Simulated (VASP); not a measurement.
# PIr (Pmmn) in VASP: single point with PBE

Aim: the single point of PIr with PBE.

All numbers are computed with VASP 6.6.1; they aren't measurements. Logs are shortened: lines on timing, memory, paths and dates and some standing lists are left out, and cuts for length are marked.

## Step 1: The cell of the first run

It takes space group Pmmn (No. 59, orthorhombic). Conventional cell: a = 2.788 Å, b = 3.615 Å, c = 6.146 Å, α = 90.00°, β = 90.00°, γ = 90.00°. Within 3.0 Å of Ir (site symmetry mm2) lie 4 P at 2.30 to 2.44 Å and 6 Ir at 2.36 to 2.79 Å. Within 3.0 Å of P (site symmetry mm2) lie 4 Ir at 2.30 to 2.44 Å and 2 P at 2.79 Å.

## Step 2: Single point, PBE

INCAR reads:

```
PREC = Accurate ; ENCUT = 500
EDIFF = 1E-6 ; ISMEAR = -1
SIGMA = 0.1 ; LREAL = False
LASPH = True ; NELM = 120
ALGO = Normal ; ISIF = 2
LWAVE = False ; LCHARG = False
GGA = PE ; NBANDS = 22
GGA_COMPAT = False
```

KPOINTS reads:

```
Automatic mesh
0
Gamma
  12 9 6
```

POSCAR reads:

```
PIr
1.0
    2.7875100000      0.0000000000      0.0000000000
    0.0000000000      3.6153690000      0.0000000000
    0.0000000000      0.0000000000      6.1457750000
Ir P
2 2
Direct
    0.2500000000      0.7500000000      0.4527000000
    0.7500000000      0.2500000000      0.5473000000
    0.2500000000      0.2500000000      0.2213000000
    0.7500000000      0.7500000000      0.7787000000
```

Potentials or basis: VASP PAW PBE potentials, release 64 (Ir, P).

The run is started by

```console
$ cat potpaw_PBE.64/Ir/POTCAR potpaw_PBE.64/P/POTCAR > POTCAR
$ mpirun -np 1 vasp_std > vasp.out
```

OUTCAR:

```text
PREC = Accurate
   ENCUT = 500
   EDIFF = 1E-6
   ISMEAR = -1
   LREAL = False
   LASPH = True
   NELM = 120
   ISIF = 2
   GGA = PE

 ion  position               nearest neighbor table
   1  0.250  0.750  0.453-   3 2.30   3 2.30   2 2.36   2 2.36   2 2.36   2 2.36   4 2.44   4 2.44

   2  0.750  0.250  0.547-   4 2.30   4 2.30   1 2.36   1 2.36   1 2.36   1 2.36   3 2.44   3 2.44

   3  0.250  0.250  0.221-   1 2.30   1 2.30   2 2.44   2 2.44
   4  0.750  0.750  0.779-   2 2.30   2 2.30   1 2.44   1 2.44

  LATTYP: Found a simple orthorhombic cell.
 ALAT       =     2.7875100000
 B/A-ratio  =     1.2969887104
 C/A-ratio  =     2.2047544224

  Lattice vectors:

 A1 = (   2.7875100000,   0.0000000000,   0.0000000000)
 A2 = (   0.0000000000,   3.6153690000,   0.0000000000)
 A3 = (   0.0000000000,   0.0000000000,   6.1457750000)

Analysis of symmetry for initial positions (statically):
=====================================================================
 Subroutine PRICEL returns:
 Original cell was already a primitive cell.

 Routine SETGRP: Setting up the symmetry group for a
 simple orthorhombic supercell.

 Subroutine GETGRP returns: Found  8 space group operations
 (whereof  2 operations were pure point group operations)
 out of a pool of  8 trial point group operations.

The static configuration has the point symmetry S_2 .
 The point group associated with its full space group is D_2h.

Analysis of symmetry for dynamics (positions and initial velocities):
=====================================================================
 Subroutine PRICEL returns:
 Original cell was already a primitive cell.

 Routine SETGRP: Setting up the symmetry group for a
 simple orthorhombic supercell.

 Subroutine GETGRP returns: Found  8 space group operations
 (whereof  2 operations were pure point group operations)
 out of a pool of  8 trial point group operations.

The dynamic configuration has the point symmetry S_2 .
 The point group associated with its full space group is D_2h.

 Subroutine INISYM returns: Found  8 space group operations
 (whereof  2 operations are pure point group operations),
 and found     1 'primitive' translations

[... 93 lines left out ...]
   LNONCOLLINEAR =      F non collinear calculations
   LSORBIT =      F    spin-orbit coupling
   LASPH  =      T    aspherical Exc in radial PAW
   ENCUT  =  500.0 eV  36.75 Ry    6.06 a.u.   5.08  6.59 11.21*2*pi/ulx,y,z
   NELM   =    120;   NELMIN=  2; NELMDL= -5     # of ELM steps
   EDIFF  = 0.1E-05   stopping-criterion for ELM
   LREAL  =      F    real-space projection
   EDIFFG = 0.1E-04   stopping-criterion for IOM
   NSW    =      0    number of steps for IOM
   IBRION =     -1    ionic relax: 0-MD 1-quasi-New 2-CG
   NFREE  =      0    steps in history (QN), initial steepest desc. (CG)
   ISIF   =      2    stress and relaxation
   ISYM   =      2    0-nonsym 1-usesym 2-fastsym
   POTIM  = 0.5000    time-step for ionic-motion
   TEBEG  =    0.0;   TEEND  =   0.0 temperature during run
   PSTRESS=    0.0 pullay stress
   NELECT =      28.0000    total number of electrons
   NUPDOWN=      -1.0000    fix difference up-down
   EMIN   =  10.00;   EMAX   =-10.00  energy-range for DOS
   EFERMI =   0.00;   METHOD = LEGACY
   ISMEAR =    -1;   SIGMA  =   0.10  broadening in eV -4-tet -1-fermi 0-gaus
   EFERMI_NEDOS =   21; number of points for ismear=-14 and -15
   IALGO  =     38    algorithm
   IMIX   =      4    mixing-type and parameters
     AMIX     =   0.40;   BMIX     =  1.00
     AMIX_MAG =   1.60;   BMIX_MAG =  1.00
  volume/ion in A,a.u.               =      15.48       104.49
  Fermi-wavevector in a.u.,A,eV,Ry     =   1.256451  2.374348 21.479102  1.578669
  Thomas-Fermi vector in A             =   2.390158
   LORBIT       =      0    0 simple, 1 ext, 2 COOP (PROOUT), +10 PAW based schemes
   GGA     = PE    functional components
   LHFCALC =     F    Hartree Fock is set to
   AEXX    =    0.0000 exact exchange contribution
   IVDW    =     0    specifies the selected vdW correction
   LEPSILON=     F    determine dielectric tensor
   LRPA    =     F    only Hartree local field effects (RPA)
 non-spin polarized calculation
  energy-cutoff  :      500.00
  volume of cell :       61.94
 maximum number of plane-waves:      1592
   NGX = 11   NGY = 13   NGZ = 23

 number of electron      28.0000003 magnetization

 Free energy of the ion-electron system (eV)
  ---------------------------------------------------
  ext. energy  EPLUGINS =         0.00000000
  ---------------------------------------------------
  free energy    TOTEN  =       -24.49486864 eV

  energy without entropy =      -24.41606420  energy(sigma->0) =      -24.45546642

 E-fermi :   8.9550     XC(G=0): -11.7677

 val. band max:        8.9519156799   @ k =   0.0833   0.4444   0.1667
 cond. band min:       8.9552513129   @ k =   0.3333   0.3333   0.3333
 fundamental gap:      0.0033356330
 Fermi energy:         8.9550210548

 k-point     1 :       0.0000    0.0000    0.0000
  band No.  band energies     occupation
      1      -5.9426      2.00000
      2      -3.9430      2.00000
      3      -0.3696      2.00000
      4      -0.1519      2.00000
      5       1.2355      2.00000
      6       1.7080      2.00000
[... 589 lines left out ...]
     21      17.8417      0.00000
     22      18.4785      0.00000

 [... further k-points ...]

------------------------ aborting loop because EDIFF is reached ----------------------------------------

  FORCE on cell =-STRESS in cart. coord.  units (eV):
  Direction    XX          YY          ZZ          XY          YZ          ZX
  --------------------------------------------------------------------------------------
  -------------------------------------------------------------------------------------
  Total       23.2827820     41.7046356     11.8830887      0.0000000      0.0000000      0.0000000
  in kB      602.2817911   1078.8205064    307.3931619      0.0000000      0.0000000      0.0000000
  external PRESSURE =     662.8318198 kB  Pullay stress =       0.0000000 kB

 VOLUME and BASIS-vectors are now :
 -----------------------------------------------------------------------------
  energy-cutoff  :      500.00
  volume of cell :       61.94
      direct lattice vectors                 reciprocal lattice vectors
     2.787510000  0.000000000  0.000000000     0.358743108  0.000000000  0.000000000
     0.000000000  3.615369000  0.000000000     0.000000000  0.276596939  0.000000000
     0.000000000  0.000000000  6.145775000     0.000000000  0.000000000  0.162713409

 POSITION                                       TOTAL-FORCE (eV/Angst)
 -----------------------------------------------------------------------------------
      0.69688      2.71153      2.78219         0.000000      0.000000     -5.148044
      2.09063      0.90384      3.36358         0.000000     -0.000000      5.148044
      0.69688      0.90384      1.36006         0.000000      0.000000     -2.574688
      2.09063      2.71153      4.78571         0.000000     -0.000000      2.574688
 -----------------------------------------------------------------------------------
    total drift:                                0.000000     -0.000000      0.000000

  FREE ENERGIE OF THE ION-ELECTRON SYSTEM (eV)
  ---------------------------------------------------
  free  energy   TOTEN  =       -24.4948686364 eV

  energy  without entropy=      -24.4160641991  energy(sigma->0) =      -24.45546642
```

Wall time 2.6 min (1 thread of Intel Xeon 8481C, shared host); peak memory 0.29 GiB.

Results:

- Free energy: -24.4949 eV
- Pressure: 66.3 GPa
- Largest force: 5.148 eV/Å
- Band gap on the k mesh: zero (bands 14 and 15 overlap by 1.02 eV)

Forces in eV/Å, atoms in the order of the input:
```
Ir   0.000  0.000 -5.148
Ir   0.000  0.000  5.148
P    0.000  0.000 -2.575
P    0.000  0.000  2.575
```

Stress tensor (GPa, compression positive):
```
 60.23   0.00   0.00
  0.00 107.88   0.00
  0.00   0.00  30.74
```

Levels at points of the mesh, in eV from the Fermi level:
```tsv
k point	band 11	band 12	band 13	band 14	band 15	band 16	band 17	band 18
(0.00, 0.00, 0.00)	-1.83	-1.47	-0.97	0.32	2.68	2.74	3.32	3.36
(0.50, 0.00, 0.00)	-1.55	-1.55	-1.18	-1.18	1.55	1.55	4.14	4.14
(0.00, 0.00, 0.50)	-1.83	-1.51	-0.76	-0.73	1.85	2.74	3.02	3.63
(0.50, 0.00, 0.50)	-1.65	-1.65	-0.31	-0.31	2.41	2.41	3.01	3.01
```

Caveat: the stress differs along the axes, from 31 to 108 GPa; spin-orbit coupling is left out, which moves the levels of the heavy elements; forces of over 1 eV/Å act on the atoms, so gaps and moduli don't describe the material at rest.
